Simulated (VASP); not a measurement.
Wanted: the native input for a VASP 6.6.1 run.

| Property | Result |
| --- | --- |
| Task | single point |
| Functional | r2SCAN |
| Potentials or basis | VASP PAW PBE potentials, release 64 (Ba_sv, H) |
| Cutoff | 550 eV |
| k mesh | 9 × 9 × 6 |
| Occupations | gaussian, width 0.01 eV |
| Spin | no spin polarisation |
| Dipole correction | no |
| Further INCAR settings | ALGO = Normal; EDIFF = 1e-06; NBANDS = 21 |

The system is BaH2.

```
Ba H
1.0
     4.43876    0.00000    0.00000
    -2.21938    3.84408    0.00000
     0.00000    0.00000    5.99614
Ba H
2 4
Direct
  0.66667 0.33333 0.75000
  0.33333 0.66667 0.25000
  0.33333 0.66667 0.75000
  0.66667 0.33333 0.25000
  0.00000 0.00000 0.50000
  0.00000 0.00000 0.00000
```

The input as run:

POSCAR

```
BaH2
1.0
    4.4387622803      0.0000000000      0.0000000000
   -2.2193811402      3.8440808961      0.0000000000
    0.0000000000      0.0000000000      5.9961390604
Ba H
2 4
Direct
    0.6666666667      0.3333333333      0.7500000000
    0.3333333333      0.6666666667      0.2500000000
    0.3333333333      0.6666666667      0.7500000000
    0.6666666667      0.3333333333      0.2500000000
    0.0000000000      0.0000000000      0.5000000000
    0.0000000000      0.0000000000      0.0000000000
```

INCAR.step1

```
ALGO = Normal
EDIFF = 1E-5
ENCUT = 550
GGA = PE
GGA_COMPAT = F
ISMEAR = 0
LASPH = T
LCHARG = F
LREAL = F
LWAVE = T
NBANDS = 21
NELM = 120
PREC = Accurate
SIGMA = 0.01
```

INCAR.step2

```
ALGO = Normal
EDIFF = 1E-6
ENCUT = 550
GGA_COMPAT = F
ISIF = 2
ISMEAR = 0
ISTART = 1
LASPH = T
LCHARG = F
LMIXTAU = T
LREAL = F
LWAVE = F
METAGGA = R2SCAN
NBANDS = 21
NELM = 120
PREC = Accurate
SIGMA = 0.01
```

KPOINTS

```
k-points
0
Gamma
  9 9 6
```

Potentials or basis: VASP PAW PBE potentials, release 64 (Ba_sv, H).

Launch:

```console
$ cat potpaw_PBE.64/Ba_sv/POTCAR potpaw_PBE.64/H/POTCAR > POTCAR
$ cp INCAR.step1 INCAR
$ mpirun -np 1 vasp_std > vasp.out
$ cp INCAR.step2 INCAR
$ mpirun -np 1 vasp_std > vasp.out
```

It gave:

* Pressure: 0.6 GPa
* Band gap on the k mesh: 2.16 eV (least direct gap 3.20 eV)

Caveat: the PAW data sets were made with another functional, which shifts forces and pressure a little; spin-orbit coupling is left out, which moves the levels of the heavy elements.

It took 7.4 min on 1 thread of Intel(R) Xeon(R) Processor (Emerald Rapids), on a shared host, peak memory 0.31 GiB.
